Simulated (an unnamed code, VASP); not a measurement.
# SnO: VASP beside the unnamed code

The input INCAR:

```
SYSTEM = SnO
PREC = Accurate ; ENCUT = 1000
EDIFF = 1E-8 ; ISMEAR = -1
SIGMA = 0.01 ; LREAL = .False.
LASPH = .True. ; NELM = 120
ALGO = Normal ; ISIF = 2
LWAVE = .False. ; LCHARG = .False.
GGA = PS ; LEFG = .True.
NBANDS = 28 ; GGA_COMPAT = .False.
```

KPOINTS

```
regular mesh
0
Gamma
  8 8 6
  0 0 0
```

Contents of POSCAR:

```
SnO
1.0
    3.8020000000      0.0570300000      0.0570300000
    0.0570300000      3.8020000000      0.0570300000
    0.0725400000      0.0725400000      4.8360000000
Sn O
2 2
Direct
    0.0000000000      0.5000000000      0.2385000000
    0.5000000000      0.0000000000      0.7615000000
    0.0000000000      0.0000000000      0.0000000000
    0.5000000000      0.5000000000      0.0000000000
```

Input for the unnamed code:

```yaml
crystal:
  lattice:
    - [3.802, 0.05703, 0.05703]
    - [0.05703, 3.802, 0.05703]
    - [0.07254, 0.07254, 4.836]
  atoms:
    - { symbol: Sn, position: [0.0, 0.5, 0.2385] }
    - { symbol: Sn, position: [0.5, 0.0, 0.7615] }
    - { symbol: O, position: [0.0, 0.0, 0.0] }
    - { symbol: O, position: [0.5, 0.5, 0.0] }
kpoints:
  mp_grid: { grid: [8, 8, 6] }
scf:
  occupations: { method: fermi_dirac, width: 0.01 }
hamiltonian:
  xc: pbesol
  pseudopotentials: { kind: paw }
output:
  forces: true
  stress: true
  eigenvalues: true
  efg: { contact_densities: true }
```

Change from the starting cell: equal xy, yz and zx shear strains of +3 %, PAW files.

Alike in both runs: task electric field gradients; functional PBEsol; k mesh 8 × 8 × 6; occupations fermi-dirac, width 0.01 eV; no spin polarisation.

|  | VASP | unnamed code |
| --- | --- | --- |
| version | VASP 6.6.1 | unnamed code |
| potentials or method | VASP PAW PBE potentials, release 64 (Sn_d, O_h) | PAW with the unnamed code's default frozen-core files, scalar-relativistic |
| plane-wave cutoff (eV) | 1000 | 420 |
| valence electrons in the cell | 40 | 40 |

```tsv
	VASP	unnamed code	unnamed code less VASP
rms of the force components (eV/Å)	0.137	0.120	-0.0175
size of Vzz on the site where it differs most (V/Å²)	166.9	175.4	+8.42
```

VASP's potentials were made for PBE, not for PBEsol. Atom by atom the forces differ by 0.032 eV/Å (rms over components). The functional is the same, so the differences come from potentials, cutoffs and numerics.

Run times:

- unnamed code: 9.3 s of wall time on 1 thread of an Arm Neoverse V2, started by `dft run input.yaml --threads 1 --pin off --max-ram 6144MiB --backend cpu --events-out ev --progress --plain --runs-dir out`.

Each run was timed once on a host shared with other jobs, which can slow it. A run may also have computed things that aren't shown. The unnamed code was a development build. These times show the scale of the cost.
